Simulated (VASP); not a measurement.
A run of VASP 6.6.1 is set up as follows.

File INCAR:

```
SYSTEM = PrHRh3
PREC = Accurate
ENCUT = 520
EDIFF = 1E-7
ISMEAR = 0
SIGMA = 0.1
LREAL = .FALSE.
LASPH = .TRUE.
NELM = 60
ALGO = Normal
ISIF = 2
LWAVE = .FALSE.
LCHARG = .FALSE.
GGA = PE
NBANDS = 38
```

File KPOINTS:

```
Automatic mesh
0
G
  6 6 6
  0 0 0
```

File POSCAR:

```
PrHRh3
1.0
    2.8944322374      1.6711012314      2.3634909096
   -2.8944322374      1.6711012314      2.3634909096
    0.0000000000     -3.3422024628      2.3634909096
Pr H Rh
1 1 3
Direct
    1.0107777174      1.0107777174      1.0107777174
    0.5110120009      0.5110120009      0.5110120009
    0.5106327075      0.0106106866      0.5106327075
    0.5106327075      0.5106327075      0.0106106866
    0.0106106866      0.5106327075      0.5106327075
```

Potentials or basis: VASP PAW PBE potentials, release 64 (Pr, H, Rh_pv).

Command:

```sh
$ cat potpaw_PBE.64/Pr/POTCAR potpaw_PBE.64/H/POTCAR potpaw_PBE.64/Rh_pv/POTCAR > POTCAR
$ mpirun -np 1 vasp_std > vasp.out
```

Problem. Predict the pressure.

Solution. -0.9 GPa.

Problem. Predict the largest force.

Solution. 0.006 eV/Å.

Forces on the atoms (eV/Å):
```
Pr   0.000  0.000 -0.006
H    0.000  0.000  0.000
Rh  -0.001  0.000  0.002
Rh   0.000 -0.001  0.002
Rh   0.001  0.000  0.002
```

Caveat: spin-orbit coupling is left out, which moves the levels of the heavy elements; without U or exact exchange the f levels are misplaced, which can close gaps and shift moments and volumes. Spin polarisation is off, so any magnetic state and its effect on volume and gap are missing.

Run time: the PBE single point behind this (5 atoms in its input) took 67 s on one MPI rank of Intel Xeon 6975P-C (Granite Rapids). The host was shared with other jobs.
